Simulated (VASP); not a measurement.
# Zr3WSe2 (an interface model): single point with LDA

Zr3WSe2 (an interface model):

```
CELL_PARAMETERS angstrom
3.24724 0.00000 0.00000
-1.62362 2.81219 0.00000
0.00000 0.00000 25.11408
ATOMIC_POSITIONS crystal
Zr 0.33333 0.66667 0.27873
Zr 0.66667 0.33333 0.37267
Zr 0.33333 0.66667 0.47226
Se 0.33333 0.66667 0.58214
Se 0.33333 0.66667 0.71597
W 0.00000 0.00000 0.64980
```

- Program: VASP 6.6.1
- Task: single point
- Functional: LDA
- Potentials or basis: VASP PAW LDA potentials, release 64 (Zr_sv, Se, W_sv)
- Cutoff: 400 eV
- k mesh: 12 × 12 × 1
- Occupations: methfessel-paxton, width 0.1 eV
- Spin: no spin polarisation

- Largest force: 0.104 eV/Å
- Band gap on the k mesh: zero (bands 31 and 32 overlap by 1.09 eV)

Forces in eV/Å, atoms in the order of the input:
```
Zr   0.000  0.000 -0.009
Zr   0.000  0.000 -0.003
Zr   0.000  0.000  0.001
Se   0.000  0.000 -0.085
Se   0.000  0.000  0.104
W    0.000  0.000 -0.007
```

Levels at points of the mesh, in eV from the Fermi level:
```
           k point  band 28  band 29  band 30  band 31  band 32  band 33  band 34  band 35
(0.00, 0.00, 0.00)    -1.64     0.01     0.74     0.74     0.85     0.85     1.11     1.36
(0.50, 0.00, 0.00)    -1.92    -1.28    -0.81     0.01     0.84     0.88     1.59     1.64
```

It took 5.8 min on 1 thread of Intel(R) Xeon(R) Processor (Emerald Rapids) (shared host), peak memory 0.31 GiB.

Caveat: spin-orbit coupling is left out, which moves the levels of the heavy elements.
